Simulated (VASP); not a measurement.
# EuS (Fm-3m) in VASP: notebook

EuS is run at these levels: PBE; tasks: single point.

Program: VASP 6.6.1. These are calculated values, not measurements. Logs are shortened: lines on timing, memory, paths and dates and some standing lists are left out, and cuts for length are marked.

**The experiment to reproduce.**

From “Crystal-field mediated electronic transitions of EuS up to 35 GPa”, 2022, pmc:8786971, for a powder of EuS at 300 K: band gap 1.72 eV (optical).

The results are compared with them further down.

### Step 1. The cell of the first run

The structure is cubic, space group Fm-3m (No. 225). Conventional cell: a = 5.957 Å, b = 5.957 Å, c = 5.957 Å, α = 90.00°, β = 90.00°, γ = 90.00°. Eu (site symmetry m-3m) has 6 S at 2.98 Å within 3.9 Å. S (site symmetry m-3m) has 6 Eu at 2.98 Å within 3.9 Å.

### Step 2. Single point, PBE, collinear spin, ferromagnetic start

The input, INCAR:

```
ALGO     = Normal         # electronic algorithm
EDIFF    = 1E-6           # SCF threshold, eV
ENCUT    = 600            # plane-wave cutoff, eV
GGA      = PE             # functional
GGA_COMPAT= F            
ISIF     = 2              # what is computed and relaxed
ISMEAR   = 0              # smearing method
ISPIN    = 2              # spin polarisation
LASPH    = T              # aspherical terms in the spheres
LCHARG   = T              # write CHGCAR
LELF     = T              # ELF
LMAXMIX  = 6              # l up to which the mixer works
LORBIT   = 11             # projections on sites
LREAL    = F              # projectors in reciprocal space
LVHAR    = T            
LWAVE    = F              # write WAVECAR
MAGMOM   = 7 0            # initial moments
NBANDS   = 22             # bands
NELM     = 200            # most SCF steps
PREC     = Accurate       # precision mode
SIGMA    = 0.1            # smearing width, eV
```

The input, KPOINTS:

```
k-points
0
Gamma
  7 7 7
```

The input, POSCAR:

```
EuS
1.0
    0.0000000000      2.9785000000      2.9785000000
    2.9785000000      0.0000000000      2.9785000000
    2.9785000000      2.9785000000      0.0000000000
Eu S
1 1
Direct
    0.0000000000      0.0000000000      0.0000000000
    0.5000000000      0.5000000000      0.5000000000
```

Potentials or basis: VASP PAW PBE potentials, release 64 (Eu, S).

Started as:

```sh
> cat potpaw_PBE.64/Eu/POTCAR potpaw_PBE.64/S/POTCAR > POTCAR
> mpirun -np 1 vasp_std > vasp.out
```

OUTCAR:

```text
EDIFF = 1E-6
   ENCUT = 600
   GGA = PE
   ISIF = 2
   ISMEAR = 0
   ISPIN = 2
   LASPH = T
   LORBIT = 11
   LREAL = F
   NELM = 200
   PREC = Accurate

 ion  position               nearest neighbor table
   1  0.000  0.000  0.000-   2 2.98   2 2.98   2 2.98   2 2.98   2 2.98   2 2.98
   2  0.500  0.500  0.500-   1 2.98   1 2.98   1 2.98   1 2.98   1 2.98   1 2.98

  LATTYP: Found a face centered cubic cell.
 ALAT       =     5.9570000000

  Lattice vectors:

 A1 = (   0.0000000000,   2.9785000000,   2.9785000000)
 A2 = (   2.9785000000,   0.0000000000,   2.9785000000)
 A3 = (   2.9785000000,   2.9785000000,   0.0000000000)

Analysis of symmetry for initial positions (statically):
=====================================================================
 Subroutine PRICEL returns:
 Original cell was already a primitive cell.

 Routine SETGRP: Setting up the symmetry group for a
 face centered cubic supercell.

 Subroutine GETGRP returns: Found 48 space group operations
 (whereof 48 operations were pure point group operations)
 out of a pool of 48 trial point group operations.

The static configuration has the point symmetry O_h .

Analysis of symmetry for dynamics (positions and initial velocities):
=====================================================================
 Subroutine PRICEL returns:
 Original cell was already a primitive cell.

 Routine SETGRP: Setting up the symmetry group for a
 face centered cubic supercell.

 Subroutine GETGRP returns: Found 48 space group operations
 (whereof 48 operations were pure point group operations)
 out of a pool of 48 trial point group operations.

The dynamic configuration has the point symmetry O_h .

Analysis of structural, dynamic, and magnetic symmetry:
=====================================================================
 Subroutine PRICEL returns:
 Original cell was already a primitive cell.

 Routine SETGRP: Setting up the symmetry group for a
 face centered cubic supercell.

 Subroutine GETGRP returns: Found 48 space group operations
 (whereof 48 operations were pure point group operations)
 out of a pool of 48 trial point group operations.

The overall configuration has the point symmetry O_h .

 Subroutine INISYM returns: Found 48 space group operations
 (whereof 48 operations are pure point group operations),
 and found     1 'primitive' translations

----------------------------------------------------------------------------------------

[... 111 lines left out ...]
   LORBIT       =     11    0 simple, 1 ext, 2 COOP (PROOUT), +10 PAW based schemes
   GGA     = PE    functional components
   LHFCALC =     F    Hartree Fock is set to
   AEXX    =    0.0000 exact exchange contribution
   IVDW    =     0    specifies the selected vdW correction
   LEPSILON=     F    determine dielectric tensor
   LRPA    =     F    only Hartree local field effects (RPA)
 spin polarized calculation
 Gauss-broadening in eV      SIGMA  =   0.10
  energy-cutoff  :      600.00
  volume of cell :       52.85
 maximum number of plane-waves:      1807
 NGX is ok and might be reduce to    36
   NGX = 17   NGY = 17   NGZ = 17

 number of electron      22.9999997 magnetization       6.9704520

 Free energy of the ion-electron system (eV)
  ---------------------------------------------------
  ext. energy  EPLUGINS =         0.00000000
  ---------------------------------------------------
  free energy    TOTEN  =       -19.90149536 eV

  energy without entropy =      -19.89630970  energy(sigma->0) =      -19.89890253

 E-fermi :   4.2720     XC(G=0):  -9.6374

 val. band max:        4.2585757094   @ k =   0.2857   0.2857   0.0000
 cond. band min:       4.3480324491   @ k =   0.0000   0.0000   0.0000
 fundamental gap:      0.0894567396
 Fermi energy:         4.2719551764

 spin component 1

 k-point     1 :       0.0000    0.0000    0.0000
  band No.  band energies     occupation
      1     -37.2217      1.00000
      2     -15.9324      1.00000
      3     -15.9324      1.00000
      4     -15.9324      1.00000
      5      -9.1822      1.00000
      6       1.5206      1.00000
[... 489 lines left out ...]
     21      10.8703      0.00000
     22      12.2158      0.00000
 Fermi energy:         4.2719551764

 spin component 2

 k-point     1 :       0.0000    0.0000    0.0000
  band No.  band energies     occupation
      1     -34.1390      1.00000
      2     -13.6782      1.00000
      3     -13.6782      1.00000
      4     -13.6782      1.00000
      5      -9.1789      1.00000
      6       1.6687      1.00000
[... 489 lines left out ...]
     21      11.6925      0.00000
     22      13.1705      0.00000

------------------------ aborting loop because EDIFF is reached ----------------------------------------

  FORCE on cell =-STRESS in cart. coord.  units (eV):
  Direction    XX          YY          ZZ          XY          YZ          ZX
  --------------------------------------------------------------------------------------
  -------------------------------------------------------------------------------------
  Total       -0.9141007     -0.9141007     -0.9141007      0.0000000      0.0000000      0.0000000
  in kB      -27.7128912    -27.7128912    -27.7128912      0.0000000      0.0000000      0.0000000
  external PRESSURE =     -27.7128912 kB  Pullay stress =       0.0000000 kB

 VOLUME and BASIS-vectors are now :
 -----------------------------------------------------------------------------
  energy-cutoff  :      600.00
  volume of cell :       52.85
      direct lattice vectors                 reciprocal lattice vectors
     0.000000000  2.978500000  2.978500000    -0.167869733  0.167869733  0.167869733
     2.978500000  0.000000000  2.978500000     0.167869733 -0.167869733  0.167869733
     2.978500000  2.978500000  0.000000000     0.167869733  0.167869733 -0.167869733

 POSITION                                       TOTAL-FORCE (eV/Angst)
 -----------------------------------------------------------------------------------
      0.00000      0.00000      0.00000         0.000000      0.000000      0.000000
      2.97850      2.97850      2.97850        -0.000000      0.000000     -0.000000
 -----------------------------------------------------------------------------------
    total drift:                                0.000000      0.000000      0.000000

  FREE ENERGIE OF THE ION-ELECTRON SYSTEM (eV)
  ---------------------------------------------------
  free  energy   TOTEN  =       -19.9014953635 eV

  energy  without entropy=      -19.8963097007  energy(sigma->0) =      -19.89890253

 total charge

# of ion       s       p       d       f       tot
--------------------------------------------------
    1        2.027   5.756   0.306   6.654  14.743
    2        1.316   2.429   0.000   0.000   3.745
--------------------------------------------------
tot          3.343   8.186   0.306   6.654  18.488

 magnetization (x)

# of ion       s       p       d       f       tot
--------------------------------------------------
    1       -0.015  -0.113   0.090   6.623   6.585
    2       -0.007  -0.066   0.000   0.000  -0.072
--------------------------------------------------
tot         -0.022  -0.179   0.090   6.623   6.513
```

OSZICAR:

```text
N       E                     dE             d eps       ncg     rms          rms(c)
DAV:   1     0.147116691177E+03    0.14712E+03   -0.94688E+03  2472   0.483E+03
DAV:   2     0.653016274402E+01   -0.14059E+03   -0.12402E+03  2454   0.389E+02
DAV:   3    -0.149804329189E+02   -0.21511E+02   -0.21082E+02  2530   0.113E+02
DAV:   4    -0.174727263303E+02   -0.24923E+01   -0.24759E+01  3410   0.250E+01
DAV:   5    -0.175777316139E+02   -0.10501E+00   -0.10491E+00  2900   0.711E+00    0.305E+01
DAV:   6    -0.207916873663E+02   -0.32140E+01   -0.27669E+00  2300   0.213E+01    0.188E+01
DAV:   7    -0.200212953729E+02    0.77039E+00   -0.32856E+00  2642   0.299E+01    0.111E+01
DAV:   8    -0.199504890315E+02    0.70806E-01   -0.24494E+00  2242   0.240E+01    0.877E+00
DAV:   9    -0.199100401026E+02    0.40449E-01   -0.23384E-01  3024   0.760E+00    0.328E+00
DAV:  10    -0.199014721231E+02    0.85680E-02   -0.74671E-02  2728   0.420E+00    0.287E+00
DAV:  11    -0.199023295309E+02   -0.85741E-03   -0.52574E-03  3034   0.681E-01    0.242E+00
DAV:  12    -0.199012899618E+02    0.10396E-02   -0.95131E-03  2746   0.149E+00    0.916E-01
DAV:  13    -0.199014908882E+02   -0.20093E-03   -0.64147E-04  3272   0.230E-01    0.386E-01
DAV:  14    -0.199014734727E+02    0.17415E-04   -0.13789E-04  2996   0.135E-01    0.236E-01
DAV:  15    -0.199014864680E+02   -0.12995E-04   -0.26940E-05  3192   0.526E-02    0.124E-01
DAV:  16    -0.199014987983E+02   -0.12330E-04   -0.11993E-05  2640   0.277E-02    0.100E-01
DAV:  17    -0.199014946943E+02    0.41040E-05   -0.70330E-06  2568   0.392E-02    0.504E-02
DAV:  18    -0.199014953635E+02   -0.66919E-06   -0.25912E-06  2366   0.116E-02
   1 F= -.19901495E+02 E0= -.19898903E+02  d E =-.518566E-02  mag=     6.9705
```

stdout:

```text
POSCAR found type information on POSCAR EuS
 POSCAR found :  2 types and       2 ions
 scaLAPACK will be used
 LDA part: xc-table for (Slater+PW92), standard interpolation
 POSCAR, INCAR and KPOINTS ok, starting setup
 FFT: planning ... GRIDC
 FFT: planning ... GRID_SOFT
 FFT: planning ... GRID
 WAVECAR not read
 entering main loop
```

Wall time 74 s (1 thread of Intel Xeon Platinum 8375C at 2.90GHz (Ice Lake), shared host); peak memory 0.27 GiB.

What came out:

```yaml
Free_energy: -19.9015 eV
Pressure: -2.8 GPa
Band_gap_on_the_k_mesh: zero (filled and empty bands overlap)
Net_moment: 6.97 μB per cell
Site_moments: Eu +6.58; S -0.07 μB
Valence_electrons_inside_the_program's_atomic_spheres: Eu 14.74; S 3.75
```

Caveat: spin-orbit coupling is left out, which moves the levels of the heavy elements; a cell with one magnetic atom can't hold antiferromagnetic order, which such compounds often take; without U or exact exchange the f levels are misplaced, which can close gaps and shift moments and volumes. The state reached can hang on the start; a lower one may exist.

### Step 3. Single point, PBE, collinear spin, ferromagnetic start

The input, INCAR:

```
SYSTEM = EuS
PREC = Accurate ; ENCUT = 600
EDIFF = 1E-6 ; ISMEAR = 0
SIGMA = 0.1 ; LREAL = .FALSE.
LASPH = .TRUE. ; NELM = 200
ALGO = Normal ; ISIF = 2
LWAVE = .FALSE. ; LCHARG = .FALSE.
ISPIN = 2 ; MAGMOM = 7 0
LORBIT = 11 ; LMAXMIX = 6
GGA = PE ; NBANDS = 22
GGA_COMPAT = .FALSE.
```

The input, KPOINTS:

```
regular mesh
0
G
  7 7 7
  0 0 0
```

POSCAR is that of step 2.

Potentials or basis: VASP PAW PBE potentials, release 64 (Eu, S).

Started as:

```sh
> cat potpaw_PBE.64/Eu/POTCAR potpaw_PBE.64/S/POTCAR > POTCAR
> mpirun -np 1 vasp_std > vasp.out
```

OUTCAR:

```text
SYSTEM = EuS
   PREC = Accurate
   ENCUT = 600
   EDIFF = 1E-6
   ISMEAR = 0
   LREAL = .FALSE.
   LASPH = .TRUE.
   NELM = 200
   ISIF = 2
   ISPIN = 2
   LORBIT = 11
   GGA = PE

 ion  position               nearest neighbor table
   1  0.000  0.000  0.000-   2 2.98   2 2.98   2 2.98   2 2.98   2 2.98   2 2.98
   2  0.500  0.500  0.500-   1 2.98   1 2.98   1 2.98   1 2.98   1 2.98   1 2.98

  LATTYP: Found a face centered cubic cell.
 ALAT       =     5.9570000000
[... 1211 lines left out ...]
  external PRESSURE =     -27.7128912 kB  Pullay stress =       0.0000000 kB

 VOLUME and BASIS-vectors are now :
 -----------------------------------------------------------------------------
  energy-cutoff  :      600.00
  volume of cell :       52.85
      direct lattice vectors                 reciprocal lattice vectors
     0.000000000  2.978500000  2.978500000    -0.167869733  0.167869733  0.167869733
     2.978500000  0.000000000  2.978500000     0.167869733 -0.167869733  0.167869733
     2.978500000  2.978500000  0.000000000     0.167869733  0.167869733 -0.167869733

 POSITION                                       TOTAL-FORCE (eV/Angst)
 -----------------------------------------------------------------------------------
      0.00000      0.00000      0.00000         0.000000      0.000000      0.000000
      2.97850      2.97850      2.97850        -0.000000      0.000000     -0.000000
 -----------------------------------------------------------------------------------
    total drift:                                0.000000      0.000000      0.000000

  FREE ENERGIE OF THE ION-ELECTRON SYSTEM (eV)
  ---------------------------------------------------
  free  energy   TOTEN  =       -19.9014953635 eV

  energy  without entropy=      -19.8963097007  energy(sigma->0) =      -19.89890253

 total charge

# of ion       s       p       d       f       tot
--------------------------------------------------
    1        2.027   5.756   0.306   6.654  14.743
    2        1.316   2.429   0.000   0.000   3.745
--------------------------------------------------
tot          3.343   8.186   0.306   6.654  18.488

 magnetization (x)

# of ion       s       p       d       f       tot
--------------------------------------------------
    1       -0.015  -0.113   0.090   6.623   6.585
    2       -0.007  -0.066   0.000   0.000  -0.072
--------------------------------------------------
tot         -0.022  -0.179   0.090   6.623   6.513
```

stdout:

```text
POSCAR found type information on POSCAR EuS
 POSCAR found :  2 types and       2 ions
 scaLAPACK will be used
 LDA part: xc-table for (Slater+PW92), standard interpolation
 POSCAR, INCAR and KPOINTS ok, starting setup
 FFT: planning ... GRIDC
 FFT: planning ... GRID_SOFT
 FFT: planning ... GRID
 WAVECAR not read
 entering main loop
```

It took 68 s on 1 thread of Intel Xeon Platinum 8375C at 2.90GHz (Ice Lake), shared host; peak memory 0.27 GiB.

Results:

```yaml
Free_energy: -19.9015 eV
Pressure: -2.8 GPa
Band_gap_on_the_k_mesh: zero (filled and empty bands overlap)
Net_moment: 6.97 μB per cell
Site_moments: Eu +6.58; S -0.07 μB
Valence_electrons_inside_the_program's_atomic_spheres: Eu 14.74; S 3.75
```

Caveat: spin-orbit coupling is left out, which moves the levels of the heavy elements; a cell with one magnetic atom can't hold antiferromagnetic order, which such compounds often take; without U or exact exchange the f levels are misplaced, which can close gaps and shift moments and volumes. The state reached can hang on the start; a lower one may exist.

### Step 4. Comparison with measurements

Step 2. A measured gap of EuS is 1.72 eV (optical; 300 K; powder; “Crystal-field mediated electronic transitions of EuS up to 35 GPa”, 2022, pmc:8786971); the calculated 0.00 eV misses it by -1.72 eV. So large a miss can be the level of theory's own, or it may mean another phase, state or a wrong row. Spin-orbit coupling on Eu is left out. The value is that of PBE on a finite k mesh, which can miss the band edges, without temperature or zero-point motion. Semilocal functionals fall short of measured gaps as a rule. The run's magnetic order (collinear spin, ferromagnetic start) needn't be the measured crystal's.

Step 3. A measured gap of EuS is 1.72 eV (optical; 300 K; powder; “Crystal-field mediated electronic transitions of EuS up to 35 GPa”, 2022, pmc:8786971); the calculated 0.00 eV misses it by -1.72 eV. So large a miss can be the level of theory's own, or it may mean another phase, state or a wrong row. Spin-orbit coupling on Eu is left out. The value is that of PBE on a finite k mesh, which can miss the band edges, without temperature or zero-point motion. Semilocal functionals fall short of measured gaps as a rule. The run's magnetic order (collinear spin, ferromagnetic start) needn't be the measured crystal's.
